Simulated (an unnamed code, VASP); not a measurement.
Two plane-wave programs on Mg3Zn2O5

File INCAR:

```
SYSTEM = Mg3Zn2O5
  ALGO = Normal
  EDIFF = 1E-7
  ENCUT = 520
  GGA = PE
  ISIF = 2
  ISMEAR = 0
  LASPH = .True.
  LCHARG = .True.
  LELF = .True.
  LREAL = .False.
  LVHAR = .True.
  LWAVE = .False.
  NBANDS = 41
  NELM = 60
  PREC = Accurate
  SIGMA = 0.1
```

KPOINTS

```
k-points
0
Gamma
  6 6 6
  0 0 0
```

File POSCAR:

```
Mg3Zn2O5
1.0
   -1.6437831000      2.3246603500      8.2189154800
    1.6437831000     -2.3246603500      8.2189154800
    1.6437831000      2.3246603500     -8.2189154800
Mg Zn O
3 2 5
Direct
    0.4000000000      0.4000000000      0.0000000000
    0.6000000000      0.6000000000      0.0000000000
    0.0000000000      0.0000000000      0.0000000000
    0.8000000000      0.8000000000      0.0000000000
    0.2000000000      0.2000000000      0.0000000000
    0.1000000000      0.6000000000      0.5000000000
    0.3000000000      0.8000000000      0.5000000000
    0.5000000000      0.0000000000      0.5000000000
    0.7000000000      0.2000000000      0.5000000000
    0.9000000000      0.4000000000      0.5000000000
```

Input for the unnamed code:

```yaml
crystal:
  lattice:
    - [-1.6437831, 2.32466035, 8.21891548]
    - [1.6437831, -2.32466035, 8.21891548]
    - [1.6437831, 2.32466035, -8.21891548]
  atoms:
    - { symbol: Mg, position: [0.4, 0.4, 0.0] }
    - { symbol: Mg, position: [0.6, 0.6, 0.0] }
    - { symbol: Mg, position: [0.0, 0.0, 0.0] }
    - { symbol: Zn, position: [0.8, 0.8, 0.0] }
    - { symbol: Zn, position: [0.2, 0.2, 0.0] }
    - { symbol: O, position: [0.1, 0.6, 0.5] }
    - { symbol: O, position: [0.3, 0.8, 0.5] }
    - { symbol: O, position: [0.5, 0.0, 0.5] }
    - { symbol: O, position: [0.7, 0.2, 0.5] }
    - { symbol: O, position: [0.9, 0.4, 0.5] }
basis:
  ecutwfc: 420
kpoints:
  mp_grid: { grid: [6, 6, 6] }
hamiltonian:
  xc: pbe
scf:
  occupations: { method: gaussian, width: 0.1 }
  lower_state_search: "off"
output:
  forces: true
  stress: true
  eigenvalues: true
```

Alike in both runs: task single point; functional PBE; k mesh 6 × 6 × 6; occupations gaussian, width 0.1 eV; no spin polarisation.

|  | VASP | unnamed code |
| --- | --- | --- |
| version | VASP 6.6.1 | unnamed code |
| potentials or method | VASP PAW PBE potentials, release 64 (Mg, Zn, O) | scalar-relativistic, plane waves, PAW |
| plane-wave cutoff (eV) | 520 | 420 |
| valence electrons in the cell | 60 | 84 |

The unnamed code gave:

```
gap on the k mesh at the Fermi level (eV)                     : 1.23
least direct gap on the mesh (eV)                             : 1.32
pressure (GPa)                                                : -22.5
traceless stress, the component that is largest in VASP (GPa) : 0.35
rms of the force components (eV/Å)                            : 0.104
```

What did VASP give for the same quantities?

gap on the k mesh at the Fermi level (eV): 1.21; least direct gap on the mesh (eV): 1.30; pressure (GPa): -22.7; traceless stress, the component that is largest in VASP (GPa): 0.35; rms of the force components (eV/Å): 0.113.

Atom by atom the forces differ by 0.012 eV/Å (rms over components). VASP's potentials hold 60 valence electrons a cell and the unnamed code's 84, so a difference there can come from the potentials and not from the codes.

Time and hardware:

|  | unnamed code | VASP |
| --- | --- | --- |
| wall time | 4.3 s | not given |
| run on | 4 threads | 1 core |
| processor | Arm Neoverse V1 | Intel Xeon Platinum 8259CL (Skylake/Cascade Lake) |
| launch command | `dft run input.yaml --threads 4 --pin off --max-ram 8192MiB --backend cpu --events-out ev --progress --plain --runs-dir out` | `mpirun -np 1 vasp_std > vasp.out` |

Each run was timed once on a host shared with other jobs, which can slow it. A run may also have computed things that aren't shown. The unnamed code was a development build. These times show the scale of the cost.
